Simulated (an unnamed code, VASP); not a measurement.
**One calculation of Ga, two programs**

```
Ga
1.0
     1.23250   -3.45525    0.00000
     1.23250    3.45525    0.00000
     0.00000    0.00000    3.17000
Ga
2
Direct
  0.86700 0.13300 0.25000
  0.13300 0.86700 0.75000
```

Change from the starting cell: strain -0.1500 x Voigt [1, 1, 0, 0, 0, 0], atoms carried along.

Alike in both runs: task single point; functional r2SCAN; k mesh 18 × 18 × 16; occupations gaussian, width 0.15 eV; no spin polarisation.

|  | VASP | unnamed code |
| --- | --- | --- |
| version | VASP 6.6.1 | unnamed code |
| potentials or method | VASP PAW PBE potentials, release 64 (Ga_d) | scalar-relativistic, plane waves, PAW |
| plane-wave cutoff (eV) | 520 | 500 |
| valence electrons in the cell | 26 | 26 |

VASP gave:

```
gap on the k mesh at the Fermi level (eV)                     : none
pressure (GPa)                                                : 39.1
traceless stress, the component that is largest in VASP (GPa) : -5.21
rms of the force components (eV/Å)                            : 0.078
```

Q: What did the unnamed code give for the same quantities?

A: gap on the k mesh at the Fermi level (eV): none; pressure (GPa): 39.0; traceless stress, the component that is largest in VASP (GPa): -5.17; rms of the force components (eV/Å): 0.080.

VASP's potentials were made for PBE, not for r2SCAN. Atom by atom the forces differ by 0.003 eV/Å (rms over components). A gap of «none» marks a metal or a gap that the smearing closes. Both programs put the cell under a high pressure, so it lies far from rest at this level.

Cost of the runs:

|  | VASP | unnamed code |
| --- | --- | --- |
| wall time | not given | 61 s |
| run on | 1 core | 1 thread |
| processor | Intel Xeon 6975P-C (Granite Rapids) | Arm Neoverse V1 |
| launch command | `mpirun -np 1 vasp_std > vasp.out` | `dft run input.yaml --threads 1 --pin off --max-ram 2560MiB --backend cpu --events-out ev --progress --plain --runs-dir out` |

Each time is that of a single run on a host shared with other jobs, which can slow it. A run may also have computed things that aren't shown. The unnamed code was a development build. These times show the scale of the cost.
